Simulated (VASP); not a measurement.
Set up this calculation in VASP 6.6.1, as the native input.

- Task: single point
- Functional: PBE
- Potentials or basis: VASP PAW PBE potentials, release 64 (Ac, P)
- Cutoff: 520 eV
- k mesh: 10 × 10 × 10
- Occupations: gaussian, width 0.05 eV
- Spin: no spin polarisation
- Dipole correction: no
- Further INCAR settings: ALGO = Normal; EDIFF = 1e-06; NBANDS = 15

The structure of AcP lies in POSCAR:

```
AcP
1.0
    3.7696690099      0.0000000000      0.0000000000
    0.0000000000      3.7696690099      0.0000000000
    0.0000000000      0.0000000000      3.7696690099
Ac P
1 1
Direct
    0.0000000000      0.0000000000      0.0000000000
    0.5000000000      0.5000000000      0.5000000000
```

These files were run (other wordings do the same):

INCAR

```
SYSTEM = AcP
PREC = Accurate
ENCUT = 520
EDIFF = 1E-6
ISMEAR = 0
SIGMA = 0.05
LREAL = .False.
LASPH = .True.
NELM = 100
ALGO = Normal
ISIF = 2
LWAVE = .False.
LCHARG = .False.
GGA = PE
NBANDS = 15
```

KPOINTS

```
regular mesh
0
Gamma
  10 10 10
  0 0 0
```

Potentials or basis: VASP PAW PBE potentials, release 64 (Ac, P).

The run is started by

```bash
$ cat potpaw_PBE.64/Ac/POTCAR potpaw_PBE.64/P/POTCAR > POTCAR
$ mpirun -np 1 vasp_std > vasp.out
```

Results of the run:

```
Pressure               : 0.0 GPa
Band gap on the k mesh : zero (bands 8 and 9 overlap by 0.37 eV)
```

Caveat: spin-orbit coupling is left out, which moves the levels of the heavy elements.

It took 31 s on 1 thread of Intel(R) Xeon(R) Platinum 8259CL CPU @ 2.50GHz (Skylake/Cascade Lake), with other jobs on the host, peak memory 0.2 GiB.
